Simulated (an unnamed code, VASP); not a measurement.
**One calculation of Ge, two programs**

The input INCAR:

```
ALGO     = Normal         # electronic algorithm
EDIFF    = 1E-6           # SCF threshold, eV
EDIFFG   = -0.04          # ionic threshold
ENCUT    = 600            # plane-wave cutoff, eV
GGA      = PE             # functional
IBRION   = 2              # ionic algorithm
ISIF     = 3              # what is computed and relaxed
ISMEAR   = 0              # smearing method
LASPH    = T              # aspherical terms in the spheres
LCHARG   = F              # write CHGCAR
LREAL    = F              # projectors in reciprocal space
LWAVE    = F              # write WAVECAR
NELM     = 60             # most SCF steps
NSW      = 90             # ionic steps
PREC     = Accurate       # precision mode
SIGMA    = 0.1            # smearing width, eV
```

KPOINTS

```
k-points
0
Gamma
  4 4 10
```

POSCAR

```
Ge
1.0
    2.8950128000     -3.2664435000      0.0000000000
    2.8950128000      3.2664435000      0.0000000000
    0.0000000000      0.0000000000      1.7194749500
Ge
1
Direct
    0.0000000000      0.0000000000      0.0000000000
```

Input for the unnamed code:

```yaml
crystal:
  lattice:
    - [2.8950128, -3.2664435, 0.0]
    - [2.8950128, 3.2664435, 0.0]
    - [0.0, 0.0, 1.71947495]
  atoms:
    - { symbol: Ge, position: [0.0, 0.0, 0.0] }
basis:
  ecutwfc: 420
kpoints:
  mp_grid: { grid: [4, 4, 10] }
hamiltonian:
  xc: pbe
scf:
  occupations: { method: gaussian, width: 0.1 }
  lower_state_search: "off"
output:
  forces: true
  stress: true
  eigenvalues: true
relax:
  adjacent_minimum: "off"
  f_tol: 0.04
  max_steps: 70
  cell: { stress_tol: 0.4 }
```

Alike in both runs: task relaxation of cell and atoms; functional PBE; k mesh 4 × 4 × 10; occupations gaussian, width 0.1 eV; no spin polarisation.

|  | VASP | unnamed code |
| --- | --- | --- |
| version | VASP 6.6.1 | unnamed code |
| potentials or method | VASP PAW PBE potentials, release 64 (Ge_d), cutoff 600 eV | scalar-relativistic, plane waves, PAW |
| valence electrons in the cell | 14 | 14 |

|  | VASP | unnamed code | unnamed code less VASP |
| --- | --- | --- | --- |
| gap on the k mesh at the Fermi level, each at its own relaxed structure (eV) | none | none | - |
| relaxed volume (Å³/atom) | 19.76 | 20.32 | +0.560 |
| relaxed cell length with the largest relative difference (Å) | 2.763 | 2.863 | +0.1001 |

A gap of «none» marks a metal or a gap that the smearing closes.

The k mesh is coarse, so the values compare programs but aren't converged. Noted on VASP's run: the volume moved by over 15 %.

How long it took:

|  | unnamed code | VASP |
| --- | --- | --- |
| wall time | 21 s | not given |
| run on | 1 thread | 1 core |
| processor | Intel Xeon 6975P-C (Granite Rapids) | Intel Xeon 6975P-C (Granite Rapids) |
| launch command | `dft run input.yaml --threads 1 --pin off --max-ram 2048MiB --backend cpu --events-out ev --progress --plain --runs-dir out` | `mpirun -np 1 vasp_std > vasp.out` |

Each time is that of a single run on a shared host, so it is rough. The unnamed code's time covers its whole relaxation, of 36 steps. The unnamed code was a development build.
